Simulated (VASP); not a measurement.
Input of a VASP 6.6.1 run:

Contents of INCAR:

```
ALGO     = Normal         # electronic algorithm
EDIFF    = 1E-6           # SCF threshold, eV
ENCUT    = 520            # plane-wave cutoff, eV
GGA      = PE             # functional
GGA_COMPAT= False        
ISIF     = 2              # what is computed and relaxed
ISMEAR   = 0              # smearing method
ISYM     = 0            
LASPH    = True           # aspherical terms in the spheres
LCHARG   = False          # write CHGCAR
LREAL    = False          # projectors in reciprocal space
LWAVE    = False          # write WAVECAR
NBANDS   = 27             # bands
NELM     = 120            # most SCF steps
NELMDL   = -8           
PREC     = Accurate       # precision mode
SIGMA    = 0.005          # smearing width, eV
```

The input KPOINTS:

```
k-points
0
Gamma
  1 1 1
```

Contents of POSCAR:

```
HC
1.0
   15.9232649737      0.0000000000      0.0000000000
    0.0000000000     15.4812822559      0.0000000000
    0.0000000000      0.0000000000     15.0000000000
C H
6 6
Direct
    0.4497889685      0.5744813196      0.5018324675
    0.4125241901      0.4930094408      0.4957926098
    0.4626053702      0.4189588806      0.4937139010
    0.5499517828      0.4263788422      0.4976782048
    0.5872154602      0.5078504900      0.5037248650
    0.5371349113      0.5819016842      0.5057986959
    0.4106863192      0.6322969211      0.5034517168
    0.3443281080      0.4872160401      0.4926957554
    0.4335100351      0.3553497881      0.4889947949
    0.5890546213      0.3685631783      0.4960521499
    0.6554119285      0.5136450703      0.5068228254
    0.5662317312      0.6455114426      0.5105114309
```

Potentials or basis: VASP PAW PBE potentials, release 64 (C, H).

Launch:

```console
$ cat potpaw_PBE.64/C/POTCAR potpaw_PBE.64/H/POTCAR > POTCAR
$ mpirun -np 1 vasp_gam > vasp.out
```

Task: What does it give for the largest force?

Result: 0.034 eV/Å.

Task: Predict the gap between the frontier levels.

Result: 5.10 eV.

Forces on the atoms (eV/Å):
```
C   -0.019  0.027  0.001
C   -0.033 -0.002 -0.002
C   -0.014 -0.030 -0.002
C    0.019 -0.027 -0.001
C    0.034  0.003  0.001
C    0.014  0.030  0.002
H   -0.009  0.014  0.000
H   -0.017 -0.001 -0.001
H   -0.007 -0.015 -0.001
H    0.009 -0.014  0.000
H    0.017  0.001  0.001
H    0.007  0.015  0.001
```

The PBE single point behind this (12 atoms in its input) took 6.4 min (wall time) on one MPI rank of Intel Xeon 8481C. The host was shared with other jobs.
